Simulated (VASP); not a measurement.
Wanted: the native input for a VASP 6.6.1 run.

* Task: single point
* Functional: r2SCAN
* Potentials or basis: VASP PAW PBE potentials, release 64 (B, Si)
* Cutoff: 550 eV
* k mesh: 4 × 5 × 4, shifted
* Occupations: fermi-dirac, width 0.1 eV
* Spin: no spin polarisation
* Dipole correction: no
* Further INCAR settings: ALGO = Normal; EDIFF = 1e-06; NBANDS = 20

Crystal: SiB6.

```xyz
7
Lattice="4.1680 -0.0484 -0.0942 -0.0484 4.0119 0.0328 -0.0942 0.0328 4.1397" Properties=species:S:1:pos:R:3 pbc="T T T"
B     0.8112    2.0519    2.4074
B     2.1066    0.7177    2.1020
B     3.3195    1.9855    2.2565
B     1.9466    3.4212    2.1470
B     2.0559    2.1314    0.9262
B     1.9182    1.9226    3.2464
Si    4.0190    3.8735    0.1180
```

The input as run:

POSCAR

```
SiB6
1.0
    4.1680249100     -0.0483731400     -0.0941938500
   -0.0483731400      4.0118906500      0.0328021700
   -0.0941938500      0.0328021700      4.1396807400
B Si
6 1
Direct
    0.2137030000      0.5092780000      0.5823710000
    0.5192250000      0.1809230000      0.5181440000
    0.8148630000      0.5001470000      0.5596720000
    0.4887670000      0.8543770000      0.5229840000
    0.5046880000      0.5354760000      0.2309710000
    0.4836610000      0.4785980000      0.7914360000
    0.9765550000      0.9769320000      0.0429900000
```

INCAR.step1

```
SYSTEM = SiB6
PREC = Accurate
ENCUT = 550
ISMEAR = -1
SIGMA = 0.1
LREAL = .FALSE.
LASPH = .TRUE.
NELM = 120
NBANDS = 20
GGA = PE
ALGO = Normal
EDIFF = 1E-5
LWAVE = .TRUE.
LCHARG = .FALSE.
GGA_COMPAT = .FALSE.
```

INCAR.step2

```
SYSTEM = SiB6
PREC = Accurate
ENCUT = 550
EDIFF = 1E-6
ISMEAR = -1
SIGMA = 0.1
LREAL = .FALSE.
LASPH = .TRUE.
NELM = 120
ALGO = Normal
ISIF = 2
LWAVE = .FALSE.
LCHARG = .FALSE.
METAGGA = R2SCAN
LMIXTAU = .TRUE.
NBANDS = 20
ISTART = 1
GGA_COMPAT = .FALSE.
```

KPOINTS

```
Automatic mesh
0
Gamma
  4 5 4
  0.5 0.5 0.5
```

Potentials or basis: VASP PAW PBE potentials, release 64 (B, Si).

Command:

```sh
$ cat potpaw_PBE.64/B/POTCAR potpaw_PBE.64/Si/POTCAR > POTCAR
$ cp INCAR.step1 INCAR
$ mpirun -np 1 vasp_std > vasp.out
$ cp INCAR.step2 INCAR
$ mpirun -np 1 vasp_std > vasp.out
```

Results of the run:

```json
{
 "Pressure": "16.5 GPa",
 "Largest force": "16.056 eV/Å",
 "Band gap on the k mesh": "0.53 eV (least direct gap 1.12 eV)"
}
```

Caveat: the stress differs along the axes, from 7 to 32 GPa; the PAW data sets were made with another functional, which shifts forces and pressure a little; a shifted mesh leaves out Γ, where band edges can lie.

It took 110 s on 1 thread of Intel Xeon 8481C, on a shared host, peak memory 0.2 GiB.
